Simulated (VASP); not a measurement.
# In2Se3 (d.b) in VASP: single point with revPBE+D3(BJ)

Aim: the single point of In2Se3 (d.b) with revPBE+D3(BJ).

Everything below comes from runs of VASP 6.6.1. Logs are shortened: lines on timing, memory, paths and dates and some standing lists are left out, and cuts for length are marked.

**1. The cell of the first run**

The cell holds a slab with vacuum, 5 atoms: a = 4.044 Å, b = 4.044 Å, c = 26.600 Å, α = 90.00°, β = 90.00°, γ = 120.00°.

**2. Single point, revPBE+D3(BJ)**

The input, INCAR:

```
SYSTEM = In2Se3
  ALGO = Normal
  DIPOL = 0.5 0.5 0.589
  EDIFF = 1E-6
  ENCUT = 400
  GGA = RE
  GGA_COMPAT = .FALSE.
  IDIPOL = 3
  ISIF = 2
  ISMEAR = 0
  IVDW = 12
  LASPH = .TRUE.
  LCHARG = .TRUE.
  LDIPOL = .TRUE.
  LELF = .TRUE.
  LREAL = .FALSE.
  LVACPOTAV = .TRUE.
  LVHAR = .TRUE.
  LWAVE = .FALSE.
  NBANDS = 30
  NELM = 120
  NELMDL = -8
  PREC = Accurate
  SIGMA = 0.04
```

The input, KPOINTS:

```
k-points
0
G
  12 12 1
  0 0 0
```

The input, POSCAR:

```
In2Se3
1.0
    4.0439145151      0.0000000000      0.0000000000
   -2.0219572575      3.5021327008      0.0000000000
    0.0000000000      0.0000000000     26.6000000000
Se In
3 2
Direct
    0.3333333333      0.6666666667      0.4586924478
    0.6666666667      0.3333333333      0.6013143380
    0.3333333333      0.6666666667      0.7145273213
    0.6666666667      0.3333333333      0.5064874482
    0.0000000000      0.0000000000      0.6641932280
```

Potentials or basis: VASP PAW PBE potentials, release 64 (Se, In_d).

The run is started by

```
$ cat potpaw_PBE.64/Se/POTCAR potpaw_PBE.64/In_d/POTCAR > POTCAR
$ mpirun -np 1 vasp_std > vasp.out
```

OUTCAR:

```text
SYSTEM = In2Se3
   EDIFF = 1E-6
   ENCUT = 400
   GGA = RE
   ISIF = 2
   ISMEAR = 0
   IVDW = 12
   LASPH = .TRUE.
   LREAL = .FALSE.
   NELM = 120
   NELMDL = -8
   PREC = Accurate
 IVDW          = 12

 ion  position               nearest neighbor table
   1  0.333  0.667  0.459-   4 2.66   4 2.66   4 2.66
   2  0.667  0.333  0.601-   4 2.52   5 2.87   5 2.87   5 2.87
   3  0.333  0.667  0.715-   5 2.69   5 2.69   5 2.69
   4  0.667  0.333  0.506-   2 2.52   1 2.66   1 2.66   1 2.66
   5  0.000  0.000  0.664-   3 2.69   3 2.69   3 2.69   2 2.87   2 2.87   2 2.87

  LATTYP: Found a hexagonal cell.
 ALAT       =     4.0439145151
 C/A-ratio  =     6.5777849410

  Lattice vectors:

 A1 = (   4.0439145151,   0.0000000000,   0.0000000000)
 A2 = (  -2.0219572575,   3.5021327008,   0.0000000000)
 A3 = (   0.0000000000,   0.0000000000,  26.6000000000)

Analysis of symmetry for initial positions (statically):
=====================================================================
 Subroutine PRICEL returns:
 Original cell was already a primitive cell.

 Routine SETGRP: Setting up the symmetry group for a
 hexagonal supercell.

 Subroutine GETGRP returns: Found  6 space group operations
 (whereof  6 operations were pure point group operations)
 out of a pool of 24 trial point group operations.

The static configuration has the point symmetry C_3v.

Analysis of symmetry for dynamics (positions and initial velocities):
=====================================================================
 Subroutine PRICEL returns:
 Original cell was already a primitive cell.

 Routine SETGRP: Setting up the symmetry group for a
 hexagonal supercell.

 Subroutine GETGRP returns: Found  6 space group operations
 (whereof  6 operations were pure point group operations)
 out of a pool of 24 trial point group operations.

The dynamic configuration has the point symmetry C_3v.

 Subroutine INISYM returns: Found  6 space group operations
 (whereof  6 operations are pure point group operations),
 and found     1 'primitive' translations

----------------------------------------------------------------------------------------

                                     Primitive cell

  volume of cell :     376.7179

  direct lattice vectors                    reciprocal lattice vectors
     4.043914515  0.000000000  0.000000000     0.247285148  0.142770147  0.000000000
    -2.021957257  3.502132701  0.000000000     0.000000000  0.285540294  0.000000000
     0.000000000  0.000000000 26.600000000     0.000000000  0.000000000  0.037593985

  length of vectors
     4.043914515  4.043914515 26.600000000     0.285540294  0.285540294  0.037593985

  position of ions in fractional coordinates (direct lattice)
     0.333333333  0.666666667  0.458692448
     0.666666667  0.333333333  0.601314338
     0.333333333  0.666666667  0.714527321
     0.666666667  0.333333333  0.506487448
     0.000000000  0.000000000  0.664193228

  ion indices of the primitive-cell ions
   primitive index   ion index
                 1           1
                 2           2
                 3           3
                 4           4
                 5           5

----------------------------------------------------------------------------------------

 KPOINTS: k-points

Automatic generation of k-mesh.
 Grid dimensions read from file:
 generate k-points for:   12   12    1

 Generating k-lattice:

  Cartesian coordinates                     Fractional coordinates (reciprocal lattice)
     0.020607096  0.011897512  0.000000000     0.083333333  0.000000000  0.000000000
     0.000000000  0.023795024  0.000000000     0.000000000  0.083333333  0.000000000
     0.000000000  0.000000000  0.037593985     0.000000000  0.000000000  1.000000000

  Length of vectors
     0.023795024  0.023795024  0.037593985

  Shift w.r.t. Gamma in fractional coordinates (k-lattice)
     0.000000000  0.000000000  0.000000000

 Subroutine IBZKPT returns following result:
 ===========================================

 Found     19 irreducible k-points:

 Following reciprocal coordinates:
            Coordinates               Weight
  0.000000  0.000000  0.000000      1.000000
  0.083333  0.000000  0.000000      6.000000
  0.166667  0.000000  0.000000      6.000000
  0.250000 -0.000000  0.000000      6.000000
  0.333333  0.000000  0.000000      6.000000
  0.416667  0.000000  0.000000      6.000000
[... 11 lines left out ...]
  0.333333  0.250000  0.000000     12.000000
  0.333333  0.333333  0.000000      2.000000
   k-points           NKPTS =     19   k-points in BZ     NKDIM =     19   number of bands    NBANDS=     30
   number of dos      NEDOS =    301   number of ions     NIONS =      5
   total plane-waves  NPLWV = 141120
   dimension x,y,z NGX =    28 NGY =   28 NGZ =  180
   dimension x,y,z NGXF=    56 NGYF=   56 NGZF=  360
   ions per type =               3   2
   NGX,Y,Z   is equivalent  to a cutoff of  11.51, 11.51, 11.25 a.u.
   NGXF,Y,Z  is equivalent  to a cutoff of  23.02, 23.02, 22.50 a.u.
 SYSTEM =  In2Se3
   PREC   = accura    normal or accurate (medium, high low for compatibility)
   ISTART =      0    job   : 0-new  1-cont  2-samecut
   ICHARG =      2    charge: 1-file 2-atom 10-const
   ISPIN  =      1    spin polarized calculation?
   LNONCOLLINEAR =      F non collinear calculations
   LSORBIT =      F    spin-orbit coupling
   LASPH  =      T    aspherical Exc in radial PAW
   ENCUT  =  400.0 eV  29.40 Ry    5.42 a.u.   6.59  6.59 43.38*2*pi/ulx,y,z
   NELM   =    120;   NELMIN=  2; NELMDL= -8     # of ELM steps
   EDIFF  = 0.1E-05   stopping-criterion for ELM
   LREAL  =      F    real-space projection
   EDIFFG = 0.1E-04   stopping-criterion for IOM
   NSW    =      0    number of steps for IOM
   IBRION =     -1    ionic relax: 0-MD 1-quasi-New 2-CG
   NFREE  =      0    steps in history (QN), initial steepest desc. (CG)
   ISIF   =      2    stress and relaxation
   ISYM   =      2    0-nonsym 1-usesym 2-fastsym
   POTIM  = 0.5000    time-step for ionic-motion
   TEBEG  =    0.0;   TEEND  =   0.0 temperature during run
   PSTRESS=    0.0 pullay stress
   NELECT =      44.0000    total number of electrons
   NUPDOWN=      -1.0000    fix difference up-down
   EMIN   =  10.00;   EMAX   =-10.00  energy-range for DOS
   EFERMI =   0.00;   METHOD = LEGACY
   ISMEAR =     0;   SIGMA  =   0.04  broadening in eV -4-tet -1-fermi 0-gaus
   EFERMI_NEDOS =   21; number of points for ismear=-14 and -15
   IALGO  =     38    algorithm
   IMIX   =      4    mixing-type and parameters
     AMIX     =   0.40;   BMIX     =  1.00
     AMIX_MAG =   1.60;   BMIX_MAG =  1.00
  volume/ion in A,a.u.               =      75.34       508.44
  Fermi-wavevector in a.u.,A,eV,Ry     =   0.800240  1.512235  8.712957  0.640384
  Thomas-Fermi vector in A             =   1.907498
   LORBIT       =      0    0 simple, 1 ext, 2 COOP (PROOUT), +10 PAW based schemes
   GGA     = RE    functional components
   LHFCALC =     F    Hartree Fock is set to
   AEXX    =    0.0000 exact exchange contribution
   IVDW    =    12    specifies the selected vdW correction
   LEPSILON=     F    determine dielectric tensor
   LRPA    =     F    only Hartree local field effects (RPA)
 non-spin polarized calculation
 Gauss-broadening in eV      SIGMA  =   0.04
  energy-cutoff  :      400.00
  volume of cell :      376.72
 maximum number of plane-waves:      6925
 NGX is ok and might be reduce to    28
   NGX = 13   NGY = 13   NGZ = 87

 number of electron      44.0000004 magnetization

 dipolmoment           0.000000      0.000000      0.096101 electrons x Angstroem

 Free energy of the ion-electron system (eV)
  ---------------------------------------------------
  ext. energy  EPLUGINS =         0.00000000
  ---------------------------------------------------
  free energy    TOTEN  =       -16.78542463 eV

  energy without entropy =      -16.78542463  energy(sigma->0) =      -16.78542463

 E-fermi :  -1.9989     XC(G=0):  -3.7039

 val. band max:       -2.2253226770   @ k =   0.1667   0.0000   0.0000
 cond. band min:      -1.3133895556   @ k =   0.0000   0.0000   0.0000
 fundamental gap:      0.9119331214
 Fermi energy:        -1.9989414911

 k-point     1 :       0.0000    0.0000    0.0000
  band No.  band energies     occupation
      1     -17.0242      2.00000
      2     -16.8871      2.00000
      3     -16.8871      2.00000
      4     -16.7751      2.00000
      5     -16.7751      2.00000
      6     -16.0299      2.00000
[... 22 lines left out ...]
     29       2.8341      0.00000
     30       3.3950      0.00000

 k-point     2 :       0.0833    0.0000    0.0000
  band No.  band energies     occupation
      1     -17.0256      2.00000
      2     -16.9048      2.00000
      3     -16.8830      2.00000
      4     -16.7805      2.00000
      5     -16.7751      2.00000
      6     -16.0575      2.00000
[... 22 lines left out ...]
     29       2.8709      0.00000
     30       3.4079      0.00000

 k-point     3 :       0.1667    0.0000    0.0000
  band No.  band energies     occupation
      1     -17.0376      2.00000
      2     -16.9412      2.00000
      3     -16.8723      2.00000
      4     -16.7900      2.00000
      5     -16.7745      2.00000
      6     -16.1200      2.00000
[... 22 lines left out ...]
     29       3.0651      0.00000
     30       3.6321      0.00000

 k-point     4 :       0.2500   -0.0000    0.0000
  band No.  band energies     occupation
      1     -17.0764      2.00000
      2     -16.9598      2.00000
      3     -16.8589      2.00000
      4     -16.7984      2.00000
      5     -16.7720      2.00000
      6     -16.1957      2.00000
[... 451 lines left out ...]
     29       4.6296      0.00000
     30       4.7058      0.00000

 k-point    18 :       0.3333    0.2500    0.0000
  band No.  band energies     occupation
      1     -17.1730      2.00000
      2     -16.9552      2.00000
      3     -16.8510      2.00000
      4     -16.7957      2.00000
      5     -16.7755      2.00000
      6     -16.2620      2.00000
[... 22 lines left out ...]
     29       4.7129      0.00000
     30       5.0568      0.00000

 k-point    19 :       0.3333    0.3333    0.0000
  band No.  band energies     occupation
      1     -17.1763      2.00000
      2     -16.9544      2.00000
      3     -16.8526      2.00000
      4     -16.7885      2.00000
      5     -16.7827      2.00000
      6     -16.2456      2.00000
[... 22 lines left out ...]
     29       5.1203      0.00000
     30       5.2678      0.00000

------------------------ aborting loop because EDIFF is reached ----------------------------------------

 Edisp (eV)   -2.43455

 E8    (eV) :    -1.7595

  FORCE on cell =-STRESS in cart. coord.  units (eV):
  Direction    XX          YY          ZZ          XY          YZ          ZX
  --------------------------------------------------------------------------------------
  -------------------------------------------------------------------------------------
  Total      -0.31773    -0.31773    -0.03466    -0.00000     0.00000     0.00000
  in kB      -1.35129    -1.35129    -0.14741    -0.00000     0.00000     0.00000
  external pressure =       -0.95 kB  Pullay stress =        0.00 kB

 VOLUME and BASIS-vectors are now :
 -----------------------------------------------------------------------------
  energy-cutoff  :      400.00
  volume of cell :      376.72
      direct lattice vectors                 reciprocal lattice vectors
     4.043914515  0.000000000  0.000000000     0.247285148  0.142770147  0.000000000
    -2.021957257  3.502132701  0.000000000     0.000000000  0.285540294  0.000000000
     0.000000000  0.000000000 26.600000000     0.000000000  0.000000000  0.037593985

 POSITION                                       TOTAL-FORCE (eV/Angst)
 -----------------------------------------------------------------------------------
     -0.00000      2.33476     12.20122         0.000000      0.000000     -0.001901
      2.02196      1.16738     15.99496        -0.000000     -0.000000     -0.012034
     -0.00000      2.33476     19.00643        -0.000000      0.000000      0.006565
      2.02196      1.16738     13.47257         0.000000      0.000000      0.003045
      0.00000      0.00000     17.66754         0.000000      0.000000      0.004324
 -----------------------------------------------------------------------------------
    total drift:                                0.000000      0.000000      0.000772

  FREE ENERGIE OF THE ION-ELECTRON SYSTEM (eV)
  ---------------------------------------------------
  free  energy   TOTEN  =       -19.2199700141 eV

  energy  without entropy=      -19.2199700141  energy(sigma->0) =      -19.21997001

 vacuum level on the upper side and lower side of the slab         4.030         2.803
```

Run time: 3.6 min. Hardware: 1 thread of Intel Xeon Platinum 8375C at 2.90GHz (Ice Lake), shared host; peak memory 0.44 GiB.

What came out:

- Free energy: -19.2200 eV
- Largest force: 0.012 eV/Å
- Band gap on the k mesh: 0.91 eV, indirect (least direct gap 0.97 eV)
- Dispersion energy per atom: -0.487 eV

Forces on the atoms (eV/Å):
```
Se   0.000  0.000 -0.002
Se   0.000  0.000 -0.012
Se   0.000  0.000  0.007
In   0.000  0.000  0.003
In   0.000  0.000  0.004
```

Levels at points of the mesh, in eV from the valence-band top:
```csv
k point,band 19,band 20,band 21,band 22,band 23,band 24,band 25,band 26
"(0.00, 0.00, 0.00)",-0.40,-0.40,-0.06,-0.06,0.91,2.13,3.69,4.60
"(0.50, 0.00, 0.00)",-1.99,-1.71,-0.72,-0.18,1.58,1.97,2.95,4.72
```

Caveat: the PAW data sets were made with another functional, which shifts forces and pressure a little; spin-orbit coupling is left out, which moves the levels of the heavy elements.
